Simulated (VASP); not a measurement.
Mg64O64F (a cell with a defect), 129 atoms in the cell. The cell holds a defect, 129 atoms: a = 12.033 Å, b = 12.033 Å, c = 12.033 Å, α = 60.00°, β = 60.00°, γ = 60.00°. 

* Program: VASP 6.6.1
* Task: single point
* Functional: r2SCAN
* Potentials or basis: VASP PAW PBE potentials, release 64 (Mg, O, F)
* Cutoff: 520 eV
* k mesh: 1 × 1 × 1
* Occupations: fermi-dirac, width 0.01 eV
* Spin: collinear spin
* Fixed moment: 1 μB
* Dipole correction: no
* Further INCAR settings: LREAL = Auto; ALGO = Normal; EDIFF = 1e-06; NBANDS = 334

Potentials or basis: VASP PAW PBE potentials, release 64 (Mg, O, F).

The run is started by

```console
$ cat potpaw_PBE.64/Mg/POTCAR potpaw_PBE.64/O/POTCAR potpaw_PBE.64/F/POTCAR > POTCAR
$ cp INCAR.step1 INCAR
$ mpirun -np 1 vasp_gam > vasp.out
$ cp INCAR.step2 INCAR
$ mpirun -np 1 vasp_gam > vasp.out
```

Hardware: 1 × NVIDIA H100 80GB with 1 thread of Intel(R) Xeon(R) Platinum 8481C CPU @ 2.70GHz (Sapphire Rapids), with other jobs on the host.

Question: Estimate the wall time of this run.

Answer: It took 17 min on 1 × NVIDIA H100 80GB with 1 thread of Intel(R) Xeon(R) Platinum 8481C CPU @ 2.70GHz (Sapphire Rapids) (shared host), peak memory 2.6 GiB. Counts: k points 1.
